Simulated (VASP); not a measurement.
A run of VASP 6.6.1 is set up as follows.

The input INCAR:

```
SYSTEM = SnO
PREC = Accurate ; ENCUT = 520
EDIFF = 1E-6 ; ISMEAR = -1
SIGMA = 0.05 ; LREAL = .False.
LASPH = .True. ; NELM = 100
ALGO = Normal ; ISIF = 2
LWAVE = .False. ; LCHARG = .True.
GGA = PS ; LELF = .True.
LVHAR = .True. ; NBANDS = 28
```

File KPOINTS:

```
Automatic mesh
0
Gamma
  7 7 6
  0 0 0
```

File POSCAR:

```
SnO
1.0
    3.7425708096      0.0000000000      0.0000000000
    0.0000000000      3.7425708096      0.0000000000
    0.0000000000      0.0000000000      4.4373727585
Sn O
2 2
Direct
    0.5000000000      0.0000000000      0.7396164894
    0.0000000000      0.5000000000      0.2603835106
    0.0000000000      0.0000000000      0.0000000000
    0.5000000000      0.5000000000      0.0000000000
```

Potentials or basis: VASP PAW PBE potentials, release 64 (Sn_d, O).

The run is started by

```bash
$ cat potpaw_PBE.64/Sn_d/POTCAR potpaw_PBE.64/O/POTCAR > POTCAR
$ mpirun -np 1 vasp_std > vasp.out
```

(1) What does it give for the band gap on the k mesh?

(2) What does it give for the largest force?

## Answers

(1) zero (bands 20 and 21 overlap by 0.43 eV).

(2) 0.093 eV/Å.

Caveat: semilocal functionals underestimate gaps, and a narrow one can read as zero; the PAW data sets were made with another functional, which shifts forces and pressure a little; spin-orbit coupling is left out, which moves the levels of the heavy elements.

Time and hardware: the PBEsol single point behind this (4 atoms in its input) needed 31 s of wall time on one MPI rank of Intel Xeon 6975P-C (Granite Rapids). The host was shared, so the time is rough.
